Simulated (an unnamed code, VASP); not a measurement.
## Two plane-wave programs on AlAs

```
As Al
1.0
     0.00000    2.83040    2.83040
     2.83040    0.00000    2.83040
     2.83040    2.83040    0.00000
As Al
1 1
Direct
  0.75000 0.75000 0.75000
  0.00000 0.00000 0.00000
```

Alike in both runs: functional PBEsol-based screened hybrid; k mesh 4 × 4 × 4; occupations fermi-dirac, width 0.05 eV; no spin polarisation.

|  | VASP | unnamed code |
| --- | --- | --- |
| version | VASP 6.6.1 | unnamed code |
| potentials or method | VASP PAW PBE potentials, release 64 (As, Al) | unnamed-code PAW |
| plane-wave cutoff (eV) | 400 | 420 |
| valence electrons in the cell | 8 | 18 |
| task | single point | band structure |

```csv
,VASP,unnamed code,unnamed code less VASP
gap on the k mesh at the Fermi level (eV),2.01,2.01,-0.007
least direct gap on the mesh (eV),2.88,2.89,+0.010
pressure (GPa),-0.4,-0.2,+0.14
```

VASP's potentials were made for PBE, not for PBEsol-based screened hybrid. With one functional, cell and mesh, what is left measures potentials, basis and numerics. VASP's potentials hold 8 valence electrons a cell and the unnamed code's 18, so a difference there can come from the potentials and not from the codes.

The k mesh is coarse, so the values compare programs but aren't converged.

Time and hardware:

|  | VASP | unnamed code |
| --- | --- | --- |
| wall time | not given | 73 s |
| run on | 1 core | 2 threads |
| processor | AMD EPYC 7R13 (Zen 3) | Arm Neoverse V1 |
| launch command | `mpirun -np 1 vasp_std > vasp.out` | `dft run input.yaml --threads 2 --pin off --max-ram 5632MiB --backend cpu --events-out ev --progress --plain --runs-dir out` |

Each run was timed once on a host shared with other jobs, which can slow it. A time includes anything else that the run computed. The unnamed code was a development build.
